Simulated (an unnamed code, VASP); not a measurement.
**Two plane-wave programs on InGaN2**

```
CELL_PARAMETERS angstrom
3.35356 0.00000 0.00000
-1.67678 2.90426 0.00000
0.00000 0.00000 5.49971
ATOMIC_POSITIONS crystal
In 0.00000 0.00000 0.99711
Ga 0.66667 0.33333 0.49592
N 0.66667 0.33333 0.14601
N 0.00000 0.00000 0.60256
```

Alike in both runs: functional PBEsol; k mesh 12 × 12 × 6; occupations gaussian, width 0.01 eV; no spin polarisation.

The unnamed code relaxed the structure, and its values are those at the end. VASP's run is a single point on that final structure, the one shown.

```csv
,VASP,unnamed code
version,VASP 6.6.1,unnamed code
potentials or method,"VASP PAW PBE potentials, release 64 (In_d, Ga_d, N)","scalar-relativistic, plane waves, PAW"
plane-wave cutoff (eV),600,420
valence electrons in the cell,36,36
```

The unnamed code gave:

| Property | Result |
| --- | --- |
| gap on the k mesh at the Fermi level (eV) | 0.31 |
| least direct gap on the mesh (eV) | 0.31 |
| pressure (GPa) | 0.0 |
| rms of the force components (eV/Å) | 0.000 |

Q: What did VASP give for the same quantities?

A: gap on the k mesh at the Fermi level (eV): 0.30; least direct gap on the mesh (eV): 0.30; pressure (GPa): -0.1; rms of the force components (eV/Å): 0.012.

VASP's potentials were made for PBE, not for PBEsol.

Run times:

|  | unnamed code | VASP |
| --- | --- | --- |
| wall time | 53 s | not given |
| run on | 2 threads | 1 core |
| processor | Arm Neoverse V1 | Intel Xeon 8259CL |
| launch command | `dft run input.yaml --threads 2 --pin off --max-ram 5120MiB --backend cpu --events-out ev --progress --plain --runs-dir out` | `mpirun -np 1 vasp_std > vasp.out` |

Each time is that of a single run on a shared host, so it is rough. The unnamed code's time covers its whole relaxation, of 7 steps. The unnamed code was a development build. These times show the scale of the cost.
